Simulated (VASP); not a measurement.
# Al in VASP: further runs

Al is run at these levels: PBE; tasks: single point.

Everything below comes from runs of VASP 6.6.1. Logs are shortened: lines on timing, memory, paths and dates and some standing lists are left out, and cuts for length are marked.

### 1 The cell of the first run

Symmetry: P6_3/mmc, No. 194, hexagonal system. Conventional cell: a = 4.437 Å, b = 4.437 Å, c = 10.700 Å, α = 90.00°, β = 90.00°, γ = 120.00°. Al (site symmetry 3m) has 8 Al at 2.60 to 2.93 Å within 3.4 Å. Al (site symmetry 3m) has 9 Al at 2.56 to 2.93 Å within 3.4 Å.

### 2 Single point, PBE

The input, INCAR:

```
PREC = Accurate ; ENCUT = 520
EDIFF = 1E-7 ; ISMEAR = 0
SIGMA = 0.1 ; LREAL = F
LASPH = T ; NELM = 100
ALGO = Fast ; ISIF = 2
LWAVE = F ; LCHARG = F
GGA = PE ; NBANDS = 22
```

The input, KPOINTS:

```
regular mesh
0
Gamma
  12 12 4
```

The input, POSCAR:

```
Al
1.0
    4.4371670794      0.0000000000      0.0000000000
   -2.2185835397      3.8426994116      0.0000000000
    0.0000000000      0.0000000000     10.7001468134
Al
8
Direct
    0.0000000000      0.0000000000      0.1283169606
    0.0000000000      0.0000000000      0.6283169606
    0.0000000000      0.0000000000      0.3716830394
    0.0000000000      0.0000000000      0.8716830394
    0.3333333333      0.6666666667      0.0046266941
    0.6666666667      0.3333333333      0.5046266941
    0.3333333333      0.6666666667      0.4953733059
    0.6666666667      0.3333333333      0.9953733059
```

Potentials or basis: VASP PAW PBE potentials, release 64 (Al).

The run is started by

```sh
$ cat potpaw_PBE.64/Al/POTCAR > POTCAR
$ mpirun -np 1 vasp_std > vasp.out
```

OUTCAR:

```text
PREC = Accurate
   ENCUT = 520
   EDIFF = 1E-7
   ISMEAR = 0
   LREAL = F
   LASPH = T
   NELM = 100
   ISIF = 2
   GGA = PE

 ion  position               nearest neighbor table
   1  0.000  0.000  0.128-   3 2.60   4 2.75   5 2.88   5 2.88   5 2.88   8 2.93   8 2.93   8 2.93

   2  0.000  0.000  0.628-   4 2.60   3 2.75   6 2.88   6 2.88   6 2.88   7 2.93   7 2.93   7 2.93

   3  0.000  0.000  0.372-   1 2.60   2 2.75   7 2.88   7 2.88   7 2.88   6 2.93   6 2.93   6 2.93

   4  0.000  0.000  0.872-   2 2.60   1 2.75   8 2.88   8 2.88   8 2.88   5 2.93   5 2.93   5 2.93

   5  0.333  0.667  0.005-   8 2.56   8 2.56   8 2.56   1 2.88   1 2.88   1 2.88   4 2.93   4 2.93
                             4 2.93
   6  0.667  0.333  0.505-   7 2.56   7 2.56   7 2.56   2 2.88   2 2.88   2 2.88   3 2.93   3 2.93
                             3 2.93
   7  0.333  0.667  0.495-   6 2.56   6 2.56   6 2.56   3 2.88   3 2.88   3 2.88   2 2.93   2 2.93
                             2 2.93
   8  0.667  0.333  0.995-   5 2.56   5 2.56   5 2.56   4 2.88   4 2.88   4 2.88   1 2.93   1 2.93
                             1 2.93

  LATTYP: Found a hexagonal cell.
 ALAT       =     4.4371670794
 C/A-ratio  =     2.4114816102

  Lattice vectors:

 A1 = (   4.4371670794,   0.0000000000,   0.0000000000)
 A2 = (  -2.2185835397,   3.8426994116,   0.0000000000)
 A3 = (   0.0000000000,   0.0000000000,  10.7001468134)

Analysis of symmetry for initial positions (statically):
=====================================================================
 Subroutine PRICEL returns:
 Original cell was already a primitive cell.

 Routine SETGRP: Setting up the symmetry group for a
 hexagonal supercell.

 Subroutine GETGRP returns: Found 24 space group operations
 (whereof 12 operations were pure point group operations)
 out of a pool of 24 trial point group operations.

The static configuration has the point symmetry D_3d.
 The point group associated with its full space group is D_6h.

Analysis of symmetry for dynamics (positions and initial velocities):
=====================================================================
 Subroutine PRICEL returns:
 Original cell was already a primitive cell.

 Routine SETGRP: Setting up the symmetry group for a
 hexagonal supercell.

 Subroutine GETGRP returns: Found 24 space group operations
 (whereof 12 operations were pure point group operations)
 out of a pool of 24 trial point group operations.

The dynamic configuration has the point symmetry D_3d.
 The point group associated with its full space group is D_6h.

 Subroutine INISYM returns: Found 24 space group operations
 (whereof 12 operations are pure point group operations),
 and found     1 'primitive' translations

----------------------------------------------------------------------------------------

                                     Primitive cell

  volume of cell :     182.4450

  direct lattice vectors                    reciprocal lattice vectors
     4.437167079  0.000000000  0.000000000     0.225369021  0.130116865  0.000000000
    -2.218583540  3.842699412  0.000000000     0.000000000  0.260233730  0.000000000
     0.000000000  0.000000000 10.700146813     0.000000000  0.000000000  0.093456662

  length of vectors
     4.437167079  4.437167079 10.700146813     0.260233730  0.260233730  0.093456662

  position of ions in fractional coordinates (direct lattice)
     0.000000000  0.000000000  0.128316961
     0.000000000  0.000000000  0.628316961
     0.000000000  0.000000000  0.371683039
     0.000000000  0.000000000  0.871683039
     0.333333333  0.666666667  0.004626694
     0.666666667  0.333333333  0.504626694
     0.333333333  0.666666667  0.495373306
     0.666666667  0.333333333  0.995373306

  ion indices of the primitive-cell ions
   primitive index   ion index
                 1           1
                 2           2
                 3           3
                 4           4
                 5           5
                 6           6
                 7           7
                 8           8

----------------------------------------------------------------------------------------

 KPOINTS: regular mesh

Automatic generation of k-mesh.
 Grid dimensions read from file:
 generate k-points for:   12   12    4

 Generating k-lattice:

  Cartesian coordinates                     Fractional coordinates (reciprocal lattice)
     0.018780752  0.010843072  0.000000000     0.083333333  0.000000000  0.000000000
     0.000000000  0.021686144  0.000000000     0.000000000  0.083333333  0.000000000
     0.000000000  0.000000000  0.023364165     0.000000000  0.000000000  0.250000000

  Length of vectors
     0.021686144  0.021686144  0.023364165

  Shift w.r.t. Gamma in fractional coordinates (k-lattice)
     0.000000000  0.000000000  0.000000000

 Subroutine IBZKPT returns following result:
 ===========================================

 Found     57 irreducible k-points:

 Following reciprocal coordinates:
            Coordinates               Weight
  0.000000  0.000000  0.000000      1.000000
  0.083333  0.000000  0.000000      6.000000
  0.166667  0.000000  0.000000      6.000000
  0.250000 -0.000000  0.000000      6.000000
  0.333333 -0.000000  0.000000      6.000000
  0.416667  0.000000  0.000000      6.000000
[... 16 lines left out ...]
  0.250000 -0.000000  0.250000     12.000000
  0.333333 -0.000000  0.250000     12.000000
 [... further k-points ...]
   k-points           NKPTS =     57   k-points in BZ     NKDIM =     57   number of bands    NBANDS=     22
   number of dos      NEDOS =    301   number of ions     NIONS =      8
   total plane-waves  NPLWV = 103680
   dimension x,y,z NGX =    36 NGY =   36 NGZ =   80
   dimension x,y,z NGXF=    72 NGYF=   72 NGZF=  160
   ions per type =               8
   NGX,Y,Z   is equivalent  to a cutoff of  13.49, 13.49, 12.43 a.u.
   NGXF,Y,Z  is equivalent  to a cutoff of  26.98, 26.98, 24.86 a.u.
 SYSTEM =  unknown system
   PREC   = accura    normal or accurate (medium, high low for compatibility)
   ISTART =      0    job   : 0-new  1-cont  2-samecut
   ICHARG =      2    charge: 1-file 2-atom 10-const
   ISPIN  =      1    spin polarized calculation?
   LNONCOLLINEAR =      F non collinear calculations
   LSORBIT =      F    spin-orbit coupling
   LASPH  =      T    aspherical Exc in radial PAW
   ENCUT  =  520.0 eV  38.22 Ry    6.18 a.u.   8.25  8.25 19.90*2*pi/ulx,y,z
   NELM   =    100;   NELMIN=  2; NELMDL= -5     # of ELM steps
   EDIFF  = 0.1E-06   stopping-criterion for ELM
   LREAL  =      F    real-space projection
   EDIFFG = 0.1E-05   stopping-criterion for IOM
   NSW    =      0    number of steps for IOM
   IBRION =     -1    ionic relax: 0-MD 1-quasi-New 2-CG
   NFREE  =      0    steps in history (QN), initial steepest desc. (CG)
   ISIF   =      2    stress and relaxation
   ISYM   =      2    0-nonsym 1-usesym 2-fastsym
   POTIM  = 0.5000    time-step for ionic-motion
   TEBEG  =    0.0;   TEEND  =   0.0 temperature during run
   PSTRESS=    0.0 pullay stress
   NELECT =      24.0000    total number of electrons
   NUPDOWN=      -1.0000    fix difference up-down
   EMIN   =  10.00;   EMAX   =-10.00  energy-range for DOS
   EFERMI =   0.00;   METHOD = LEGACY
   ISMEAR =     0;   SIGMA  =   0.10  broadening in eV -4-tet -1-fermi 0-gaus
   EFERMI_NEDOS =   21; number of points for ismear=-14 and -15
   IALGO  =     68    algorithm
   IMIX   =      4    mixing-type and parameters
     AMIX     =   0.40;   BMIX     =  1.00
     AMIX_MAG =   1.60;   BMIX_MAG =  1.00
  volume/ion in A,a.u.               =      22.81       153.90
  Fermi-wavevector in a.u.,A,eV,Ry     =   0.832597  1.573379  9.431790  0.693217
  Thomas-Fermi vector in A             =   1.945679
   LORBIT       =      0    0 simple, 1 ext, 2 COOP (PROOUT), +10 PAW based schemes
   GGA     = PE    functional components
   LHFCALC =     F    Hartree Fock is set to
   AEXX    =    0.0000 exact exchange contribution
   IVDW    =     0    specifies the selected vdW correction
   LEPSILON=     F    determine dielectric tensor
   LRPA    =     F    only Hartree local field effects (RPA)
 non-spin polarized calculation
 RMM-DIIS sequential band-by-band and
 Gauss-broadening in eV      SIGMA  =   0.10
  energy-cutoff  :      520.00
  volume of cell :      182.44
 maximum number of plane-waves:      4940
 NGX is ok and might be reduce to    36

 number of electron      24.0000000 magnetization

 Free energy of the ion-electron system (eV)
  ---------------------------------------------------
  ext. energy  EPLUGINS =         0.00000000
  ---------------------------------------------------
  free energy    TOTEN  =       -27.04753478 eV

  energy without entropy =      -27.03571492  energy(sigma->0) =      -27.04162485

 E-fermi :   4.7210     XC(G=0):  -8.7256

 val. band max:        4.7064568699   @ k =   0.2500   0.2500   0.0000
 cond. band min:       4.7282096164   @ k =   0.0833   0.0833   0.0000
 fundamental gap:      0.0217527465
 Fermi energy:         4.7210269871

 k-point     1 :       0.0000    0.0000    0.0000
  band No.  band energies     occupation
      1      -5.1896      2.00000
      2      -4.8835      2.00000
      3      -1.5958      2.00000
      4       0.7087      2.00000
      5       1.2312      2.00000
      6       3.8326      2.00000
[... 14 lines left out ...]
     21       7.6355      0.00000
     22       8.9810      0.00000

 k-point     2 :       0.0833    0.0000    0.0000
  band No.  band energies     occupation
      1      -5.1216      2.00000
      2      -4.8148      2.00000
      3      -1.5371      2.00000
      4       0.7748      2.00000
      5       1.2424      2.00000
      6       2.8709      2.00000
[... 14 lines left out ...]
     21       7.6949      0.00000
     22       8.3456      0.00000
[... 523 lines left out ...]
     21       8.2764      0.00000
     22       8.4320      0.00000

 k-point    24 :       0.3333   -0.0000    0.2500
  band No.  band energies     occupation
      1      -4.0744      2.00000
      2      -3.8486      2.00000
      3      -0.8235      2.00000
      4      -0.6886      2.00000
      5      -0.4145      2.00000
      6       0.8797      2.00000
[... 14 lines left out ...]
     21       8.3682      0.00000
     22       9.4342      0.00000

 [... further k-points ...]

------------------------ aborting loop because EDIFF is reached ----------------------------------------

  FORCE on cell =-STRESS in cart. coord.  units (eV):
  Direction    XX          YY          ZZ          XY          YZ          ZX
  --------------------------------------------------------------------------------------
  -------------------------------------------------------------------------------------
  Total       -0.0527160     -0.0527160     -0.0505527      0.0000000     -0.0000000      0.0000000
  in kB       -0.4629360     -0.4629360     -0.4439384      0.0000000     -0.0000000      0.0000000
  external PRESSURE =      -0.4566035 kB  Pullay stress =       0.0000000 kB

 VOLUME and BASIS-vectors are now :
 -----------------------------------------------------------------------------
  energy-cutoff  :      520.00
  volume of cell :      182.44
      direct lattice vectors                 reciprocal lattice vectors
     4.437167079  0.000000000  0.000000000     0.225369021  0.130116865  0.000000000
    -2.218583540  3.842699412  0.000000000     0.000000000  0.260233730  0.000000000
     0.000000000  0.000000000 10.700146813     0.000000000  0.000000000  0.093456662

 POSITION                                       TOTAL-FORCE (eV/Angst)
 -----------------------------------------------------------------------------------
      0.00000      0.00000      1.37301        -0.000000     -0.000000     -0.001796
      0.00000      0.00000      6.72308         0.000000      0.000000     -0.001796
      0.00000      0.00000      3.97706        -0.000000      0.000000      0.001796
      0.00000      0.00000      9.32714        -0.000000     -0.000000      0.001796
     -0.00000      2.56180      0.04951         0.000000     -0.000000     -0.000490
      2.21858      1.28090      5.39958        -0.000000     -0.000000     -0.000490
     -0.00000      2.56180      5.30057        -0.000000      0.000000      0.000490
      2.21858      1.28090     10.65064         0.000000      0.000000      0.000490
 -----------------------------------------------------------------------------------
    total drift:                                0.000000     -0.000000      0.000000

  FREE ENERGIE OF THE ION-ELECTRON SYSTEM (eV)
  ---------------------------------------------------
  free  energy   TOTEN  =       -27.0475347804 eV

  energy  without entropy=      -27.0357149182  energy(sigma->0) =      -27.04162485
```

Run time: 11 min. Hardware: 1 thread of Intel Xeon 8259CL, shared host; peak memory 0.35 GiB.

What came out:

| Item | Value |
| --- | --- |
| Free energy | -27.0475 eV |
| Pressure | 0.0 GPa |
| Band gap on the k mesh | zero (bands 12 and 13 overlap by 1.87 eV) |

### 3 Single point, PBE

The input, INCAR:

```
SYSTEM = Al
  ALGO = Normal
  EDIFF = 1E-7
  ENCUT = 520
  GGA = PE
  ISIF = 2
  ISMEAR = 0
  LASPH = .True.
  LCHARG = .False.
  LREAL = .False.
  LWAVE = .False.
  NBANDS = 12
  NELM = 100
  PREC = Accurate
  SIGMA = 0.1
```

The input, KPOINTS:

```
k-points
0
Gamma
  6 6 6
  0 0 0
```

The input, POSCAR:

```
Al
1.0
    4.0044813180      0.0000000000      0.0000000000
   -2.0022406590      3.4679825503      0.0000000000
    0.0000000000      0.0000000000      3.4135100887
Al
3
Direct
    0.3333333333      0.6666666667      0.5000000000
    0.0000000000      0.0000000000      0.0000000000
    0.6666666667      0.3333333333      0.5000000000
```

Potentials or basis: VASP PAW PBE potentials, release 64 (Al).

The run is started by

```sh
$ cat potpaw_PBE.64/Al/POTCAR > POTCAR
$ mpirun -np 1 vasp_std > vasp.out
```

It took 7.1 s on 1 thread of Intel Xeon 6975P-C (Granite Rapids), shared host; peak memory 0.15 GiB.

It converged, with:

```
Free energy            : -9.7675 eV
Pressure               : 19.2 GPa
Band gap on the k mesh : zero (an odd number of electrons rules out a gap without spin polarisation)
```

Stress tensor (GPa, compression positive):
```
30.10  0.00  0.00
 0.00 30.10  0.00
 0.00  0.00 -2.48
```

Levels at points of the mesh, in eV from the Fermi level:
| k point | band 2 | band 3 | band 4 | band 5 | band 6 | band 7 |
| --- | --- | --- | --- | --- | --- | --- |
| (0.00, 0.00, 0.00) | -0.69 | -0.69 | -0.24 | -0.24 | 0.10 | 1.89 |
| (0.50, 0.00, 0.00) | -8.36 | -3.22 | -1.67 | 2.77 | 2.87 | 4.63 |
| (0.00, 0.00, 0.50) | -7.50 | 0.92 | 0.92 | 2.23 | 2.23 | 3.16 |
| (0.50, 0.00, 0.50) | -5.89 | -4.62 | -4.45 | -1.20 | 0.74 | 0.91 |

Caveat: the stress differs along the axes, from -2 to 30 GPa.

The gap in the log of VASP goes by the Fermi energy; the results here count the filled bands.